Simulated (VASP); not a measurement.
Set up this calculation in VASP 6.6.1, as the native input.

```yaml
Task: relaxation of cell and atoms
Functional: PBE
Potentials_or_basis: VASP PAW PBE potentials, release 64 (Al, B, Sb)
Cutoff: 500 eV
k_mesh: 3 × 3 × 4
Occupations: gaussian, width 0.2 eV
Spin: no spin polarisation
Dipole_correction: no
Further_INCAR_settings: ALGO = Normal; EDIFF = 1e-07; IBRION = 2; EDIFFG = -0.08; NSW = 36; ISIF = 3
```

The structure of Al4B3Sb lies in POSCAR:

```
Al4B3Sb
1.0
    5.6839421100      0.0000000000      0.0000000000
   -2.8419710600      4.9224382600      0.0000000000
    0.0000000000      0.0000000000      4.0622465900
Al B Sb
4 3 1
Direct
    0.0000000000      0.0000000000      0.5000000000
    0.5000000000      0.0000000000      0.5000000000
    0.0000000000      0.5000000000      0.5000000000
    0.5000000000      0.5000000000      0.5000000000
    0.5000000000      0.0000000000      0.0000000000
    0.0000000000      0.5000000000      0.0000000000
    0.5000000000      0.5000000000      0.0000000000
    0.0000000000      0.0000000000      0.0000000000
```

The cell was generated, and may not be a known phase.

The input as run:

INCAR

```
SYSTEM = Al4B3Sb
ALGO = Normal
EDIFF = 1E-7
EDIFFG = -0.08
ENCUT = 500
GGA = PE
GGA_COMPAT = .False.
IBRION = 2
ISIF = 3
ISMEAR = 0
LASPH = .True.
LCHARG = .False.
LREAL = .False.
LWAVE = .False.
NELM = 120
NELMIN = 4
NSW = 36
PREC = Accurate
SIGMA = 0.2
```

KPOINTS

```
k-points
0
Gamma
  3 3 4
  0 0 0
```

Potentials or basis: VASP PAW PBE potentials, release 64 (Al, B, Sb).

Launch:

```bash
$ cat potpaw_PBE.64/Al/POTCAR potpaw_PBE.64/B/POTCAR potpaw_PBE.64/Sb/POTCAR > POTCAR
$ mpirun -np 1 vasp_std > vasp.out
```

It gave:

The relaxed volume is 15.52 Å³/atom. The relaxed cell is a = 5.357 Å, b = 5.357 Å, c = 4.995 Å, α = 90.00°, β = 90.00°, γ = 120.00°, the space group after relaxing (to 0.1 Å) is P6/mmm (No. 191) and the energy gained by relaxing is 706.3 meV/atom. The ionic steps are 8. The pressure after relaxing is 0.1 GPa and the band gap on the k mesh is zero (bands 13 and 14 overlap by 3.95 eV).

Caveat: the k points lie up to 0.45 Å⁻¹ apart in the final cell, too coarse for converged energies and pressures of a metal; a cell axis changed by over 15 % at a fixed basis, so the end point is rough; spin-orbit coupling is left out, which moves the levels of the heavy elements.

Run time: 2.4 min on 1 thread of Intel(R) Xeon(R) Processor (Emerald Rapids) (shared host), peak memory 0.24 GiB.
